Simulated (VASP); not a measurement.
# GaWS2N (an interface model): single point with PBEsol+D3(BJ)

The system is GaWS2N (an interface model).

```xyz
5
Lattice="3.1513 0.0000 0.0000 -1.5756 2.7291 0.0000 0.0000 0.0000 21.3400" Properties=species:S:1:pos:R:3 pbc="T T T"
S     1.5756    0.9097    7.5979
S     1.5756    0.9097   10.7228
W     0.0000    1.8194    9.1593
Ga    0.0000    0.0000   13.6879
N     0.0000    1.8194   13.7221
```

```json
{
 "Program": "VASP 6.6.1",
 "Task": "single point",
 "Functional": "PBEsol",
 "Dispersion": "D3(BJ)",
 "Potentials or basis": "VASP PAW PBE potentials, release 64 (S, W_sv, Ga_d, N)",
 "Cutoff": "520 eV",
 "k mesh": "12 × 12 × 1",
 "Occupations": "gaussian, width 0.04 eV",
 "Spin": "no spin polarisation",
 "Dipole correction": "yes",
 "Further INCAR settings": "ALGO = Normal; EDIFF = 1e-06; NBANDS = 30; NELMDL = -8"
}
```

```
Largest force              : 0.021 eV/Å
Band gap on the k mesh     : 1.75 eV
Dispersion energy per atom : -0.236 eV
```

Forces on the atoms (eV/Å):
```
S    0.000  0.000 -0.021
S    0.000  0.000  0.020
W    0.000  0.000 -0.001
Ga   0.000  0.000  0.007
N    0.000  0.000 -0.005
```

Levels at points of the mesh, in eV from the valence-band top:
```csv
k point,band 20,band 21,band 22,band 23,band 24,band 25
"(0.00, 0.00, 0.00)",-0.15,-0.14,-0.14,2.80,2.80,3.00
"(0.50, 0.00, 0.00)",-1.38,-1.14,-0.40,2.83,3.18,3.92
```

Run time: 3.5 min on 1 thread of Intel Xeon 8481C (shared host), peak memory 0.37 GiB.

Caveat: the PAW data sets were made with another functional, which shifts forces and pressure a little; spin-orbit coupling is left out, which moves the levels of the heavy elements.
